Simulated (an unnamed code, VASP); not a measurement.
# Li2ICl in VASP and in the unnamed code

POSCAR

```
Li2ICl
1.0
    1.9652463282      1.1495800371      6.4242248638
   -1.9652463282      1.1495800371      6.4242248638
    0.0000000000     -2.2991600742      6.4242248638
Cl I Li
1 1 2
Direct
    1.0000000000      0.0000000000      0.0000000000
    0.5000000000      0.5000000000      0.5000000000
    0.2626805652      0.2626805652      0.2556674602
    0.7373194348      0.7373194348      0.7443325398
```

Contents of INCAR.step1:

```
ALGO = Normal ; EDIFF = 1E-4
ENCUT = 520 ; GGA = PE
ISMEAR = 0 ; LASPH = True
LCHARG = False ; LREAL = False
LWAVE = True ; NBANDS = 18
NELM = 100 ; PREC = Accurate
SIGMA = 0.01
```

The input INCAR.step2:

```
ALGO = Normal ; EDIFF = 1E-6
ENCUT = 520 ; ISIF = 2
ISMEAR = 0 ; ISTART = 1
LASPH = True ; LCHARG = False
LMIXTAU = True ; LREAL = False
LWAVE = False ; METAGGA = R2SCAN
NBANDS = 18 ; NELM = 100
PREC = Accurate ; SIGMA = 0.01
```

File KPOINTS:

```
k-points
0
Gamma
  8 8 8
```

Input for the unnamed code:

```yaml
crystal:
  lattice:
    - [1.9652463282, 1.1495800371, 6.4242248638]
    - [-1.9652463282, 1.1495800371, 6.4242248638]
    - [0.0, -2.2991600742, 6.4242248638]
  atoms:
    - { symbol: Cl, position: [1.0, 0.0, 0.0] }
    - { symbol: I, position: [0.5, 0.5, 0.5] }
    - { symbol: Li, position: [0.2626805652, 0.2626805652, 0.2556674602] }
    - { symbol: Li, position: [0.7373194348, 0.7373194348, 0.7443325398] }
kpoints:
  mp_grid: { grid: [8, 8, 8] }
  band_path:
    path:
      - [0.0, 0.0, 0.0]
      - [0.5, 0.5, 0.5]
      - [0.8119858983, 0.1880141017, 0.5]
      - [0.5, -0.1880141017, 0.1880141017]
      - [0.5, 0.0, 0.0]
      - [0.3440070508, -0.3440070508, 0.0]
      - [0.6559929492, 0.0, 0.3440070508]
      - [0.5, 0.0, 0.5]
    npoints: 1
hamiltonian:
  xc: r2scan
scf:
  occupations: { method: fixed }
  n_extra_bands: 5
output:
  forces: true
  stress: true
  eigenvalues: true
```

Change from the starting cell: uniaxial_x strain -1.3%.

Alike in both runs: task single point; functional r2SCAN; k mesh 8 × 8 × 8; no spin polarisation.

```csv
,VASP,unnamed code
version,VASP 6.6.1,unnamed code
potentials or method,"VASP PAW PBE potentials, release 64 (Cl, I, Li_sv)","plane waves, PAW"
plane-wave cutoff (eV),520,500
occupations,"gaussian, width 0.01 eV",fixed
valence electrons in the cell,20,30
```

|  | VASP | unnamed code | unnamed code less VASP |
| --- | --- | --- | --- |
| gap on the k mesh at the Fermi level (eV) | 4.03 | 4.00 | -0.028 |
| rms of the force components (eV/Å) | 0.005 | 0.000 | -0.0048 |

VASP's potentials were made for PBE, not for r2SCAN. Atom by atom the forces differ by 0.005 eV/Å (rms over components). VASP's potentials hold 20 valence electrons a cell and the unnamed code's 30, so a difference there can come from the potentials and not from the codes.

Spin-orbit coupling is off throughout. Noted on VASP's run: the cutoff is under 1.25 times that of the potentials, so the pressure is a little rough.

How long it took:

- unnamed code: 25 s of wall time on 4 threads (processor not recorded), started by `dft run input.yaml --threads 4 --pin off --max-ram 3686MiB --backend cpu --events-out ev --progress --plain --runs-dir out`.

Each time is that of a single run on a shared host, so it is rough. A time includes anything else that the run computed. The unnamed code was a development build. These times show the scale of the cost.
